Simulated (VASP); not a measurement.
# VN2: relaxation of cell and atoms with PBEsol

The system is VN2.

```xyz
6
Lattice="-2.1278 2.1278 2.4632 2.1278 -2.1278 2.4632 2.1278 2.1278 -2.4632" Properties=species:S:1:pos:R:3 pbc="T T T"
V     0.0000    0.0000    1.2316
V     0.0000    0.0000    3.6948
N     2.6140    0.4862    0.0000
N     1.6415    0.4862    2.4632
N    -0.4862    1.6415    2.4632
N     0.4862    1.6415    0.0000
```

| Property | Result |
| --- | --- |
| Program | VASP 6.6.1 |
| Task | relaxation of cell and atoms |
| Functional | PBEsol |
| Potentials or basis | VASP PAW PBE potentials, release 64 (V_sv, N) |
| Cutoff | 600 eV |
| k mesh | 12 × 12 × 12 |
| Occupations | gaussian, width 0.1 eV |
| Spin | no spin polarisation |
| Dipole correction | no |
| Further INCAR settings | ALGO = Fast; EDIFF = 1e-06; IBRION = 2; EDIFFG = -0.005; NSW = 100; ISIF = 3 |

| Item | Value |
| --- | --- |
| Relaxed volume | 7.44 Å³/atom |
| Relaxed cell | a = 3.888 Å, b = 3.888 Å, c = 3.888 Å, α = 113.51°, β = 113.51°, γ = 101.66° |
| Space group after relaxing (to 0.1 Å) | I4/mcm (No. 140) |
| Energy gained by relaxing | 0.2 meV/atom |
| Ionic steps | 8 |
| Pressure after relaxing | 0.0 GPa |
| Band gap on the k mesh | zero (bands 23 and 24 overlap by 0.42 eV) |

Stress tensor (GPa, compression positive):
```
-0.02  0.00  0.00
 0.00 -0.02  0.00
 0.00  0.00 -0.09
```

The path:
```
step  energy change (eV)  largest force (eV/Å)  pressure (GPa)  volume (Å³)
   1              0.0000                0.1008            0.45        44.61
   2              0.0003                0.1888           -1.35        44.74
   3             -0.0012                0.0368           -0.37        44.67
   4             -0.0014                0.0055            0.21        44.59
   5             -0.0015                0.0056            0.04        44.61
   6             -0.0015                0.0066            0.03        44.61
   7             -0.0015                0.0066            0.01        44.62
   8             -0.0015                0.0015           -0.04        44.62
```

Final structure:
```yaml
crystal:
  lattice:
    - [-2.13132, 2.13132, 2.45557]
    - [2.13132, -2.13132, 2.45557]
    - [2.13132, 2.13132, -2.45557]
  atoms:
    - { symbol: V, position: [0.25000, 0.25000, 0.00000] }
    - { symbol: V, position: [0.75000, 0.75000, 0.00000] }
    - { symbol: N, position: [0.11451, 0.61451, 0.72903] }
    - { symbol: N, position: [0.61451, 0.88549, 0.50000] }
    - { symbol: N, position: [0.88549, 0.38549, 0.27097] }
    - { symbol: N, position: [0.38549, 0.11451, 0.50000] }
```

Levels at points of the mesh, in eV from the Fermi level:
```csv
k point,band 20,band 21,band 22,band 23,band 24,band 25,band 26,band 27
"(0.00, 0.00, 0.00)",-3.09,-2.80,-2.72,-2.72,0.79,0.95,0.95,1.43
"(0.50, 0.00, 0.00)",-3.53,-3.31,-3.31,0.17,0.17,0.77,0.77,1.11
"(0.50, 0.50, 0.00)",-4.76,-2.92,-2.75,-1.43,0.01,0.84,1.16,1.98
"(0.50, 0.50, 0.50)",-2.19,-2.19,-0.30,-0.21,-0.15,-0.05,0.02,1.99
```

It took 14 min on 1 thread of Oxide Virtual Turin-like Processor, with other jobs on the host, peak memory 0.29 GiB.

Caveat: the PAW data sets were made with another functional, which shifts forces and pressure a little; the run has no spin polarisation. With open d or f shells a metallic result of PBEsol can be an artefact of self-interaction; +U or a hybrid may open a gap.
